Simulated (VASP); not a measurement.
Set up this calculation in VASP 6.6.1, as the native input.

- Task: single point
- Functional: LDA
- Potentials or basis: VASP PAW LDA potentials, release 64 (Mg)
- Cutoff: 600 eV
- k mesh: 16 × 16 × 16
- Occupations: gaussian, width 0.1 eV
- Spin: no spin polarisation
- Dipole correction: no
- Further INCAR settings: ALGO = Normal; EDIFF = 1e-06; NBANDS = 7

The structure of Mg lies in POSCAR:

```
Mg
1.0
    0.0000000000      2.3394573395      2.3394573395
    2.3394573395      0.0000000000      2.3394573395
    2.3394573395      2.3394573395      0.0000000000
Mg
1
Direct
    0.0000000000      0.0000000000      0.0000000000
```

This isn't the form of Mg at room conditions, which is hcp.

This cell differs from its parent crystal: strained.

One way to write it, as run:

INCAR

```
SYSTEM = Mg
PREC = Accurate ; ENCUT = 600
EDIFF = 1E-6 ; ISMEAR = 0
SIGMA = 0.1 ; LREAL = .FALSE.
LASPH = .TRUE. ; NELM = 120
ALGO = Normal ; ISIF = 2
LWAVE = .FALSE. ; LCHARG = .FALSE.
NBANDS = 7 ; GGA_COMPAT = .FALSE.
```

KPOINTS

```
regular mesh
0
G
  16 16 16
  0 0 0
```

Potentials or basis: VASP PAW LDA potentials, release 64 (Mg).

Launch:

```sh
$ cat potpaw_LDA.64/Mg/POTCAR > POTCAR
$ mpirun -np 1 vasp_std > vasp.out
```

It gave:

```yaml
Pressure: -4.8 GPa
Band_gap_on_the_k_mesh: zero (bands 1 and 2 overlap by 2.73 eV)
```

Caveat: the cell differs from its parent crystal (strained); the cell stands under tension.

Run time: 34 s on 1 thread of Intel(R) Xeon(R) Platinum 8259CL CPU @ 2.50GHz (Skylake/Cascade Lake), on a shared host, peak memory 0.15 GiB.
